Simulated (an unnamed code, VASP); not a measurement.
MgO in VASP and in the unnamed code

```
Mg O
1.0
     0.00000    2.16857    2.16857
     2.16857    0.00000    2.16857
     2.16857    2.16857    0.00000
Mg O
1 1
Direct
  0.00000 0.00000 0.00000
  0.50000 0.50000 0.50000
```

Alike in both runs: task single point; functional PBE; k mesh 8 × 8 × 8; no spin polarisation.

|  | VASP | unnamed code |
| --- | --- | --- |
| version | VASP 6.6.1 | unnamed code |
| potentials or method | VASP PAW PBE potentials, release 64 (Mg_sv, O) | plane waves, PAW |
| plane-wave cutoff (eV) | 840 | 420 |
| occupations | gaussian, width 0.01 eV | fixed |
| valence electrons in the cell | 16 | 16 |

|  | VASP | unnamed code | unnamed code less VASP |
| --- | --- | --- | --- |
| gap on the k mesh at the Fermi level (eV) | 3.93 | 3.94 | +0.005 |
| pressure (GPa) | -7.7 | -7.7 | +0.04 |

Run times:

|  | VASP | unnamed code |
| --- | --- | --- |
| wall time | not given | 0.45 s |
| run on | 1 core | 2 threads |
| processor | Intel Xeon Platinum 8259CL (Skylake/Cascade Lake) | Arm Neoverse V1 |
| launch command | `mpirun -np 1 vasp_std > vasp.out` | `dft run input.yaml --threads 2 --pin off --max-ram 3686MiB --backend cpu --events-out ev --progress --plain --runs-dir out` |

Each run was timed once on a host shared with other jobs, which can slow it. A time includes anything else that the run computed. The unnamed code was a development build.
